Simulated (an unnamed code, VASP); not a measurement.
K in VASP and in the unnamed code

```xyz
2
Lattice="2.4216 -3.9310 -0.0110 2.4241 3.9300 0.0169 0.0143 0.0252 7.5290" Properties=species:S:1:pos:R:3 pbc="T T T"
K     2.4205   -1.4384    1.8817
K     2.4395    1.4625    5.6531
```

Change from the starting cell: all atoms moved at random, sigma 0.4 Å a component, cell strained at random, sigma 0.03; relaxed back.

Alike in both runs: functional PBEsol; k mesh 8 × 8 × 6; occupations gaussian, width 0.15 eV; no spin polarisation.

The unnamed code relaxed the structure, and its values are those at the end. VASP's run is a single point on that final structure, the one shown.

|  | VASP | unnamed code |
| --- | --- | --- |
| version | VASP 6.6.1 | unnamed code |
| potentials or method | VASP PAW PBE potentials, release 64 (K_sv), cutoff 520 eV | scalar-relativistic, plane waves, PAW |
| valence electrons in the cell | 18 | 18 |

```csv
,VASP,unnamed code,unnamed code less VASP
gap on the k mesh at the Fermi level (eV),none,none,-
pressure (GPa),0.0,0.0,+0.01
```

VASP's potentials were made for PBE, not for PBEsol. A gap of «none» marks a metal or a gap that the smearing closes.

Run times:

|  | VASP | unnamed code |
| --- | --- | --- |
| wall time | not given | 148 s |
| run on | 1 core | 1 thread |
| processor | virtual AMD Turin | Arm Neoverse V2 |
| launch command | `mpirun -np 1 vasp_std > vasp.out` | `dft run input.yaml --threads 1 --pin off --max-ram 2560MiB --backend cpu --events-out ev --progress --plain --runs-dir out` |

Each time is that of a single run on a shared host, so it is rough. The unnamed code's time covers its whole relaxation, of 9 steps. The unnamed code was a development build.
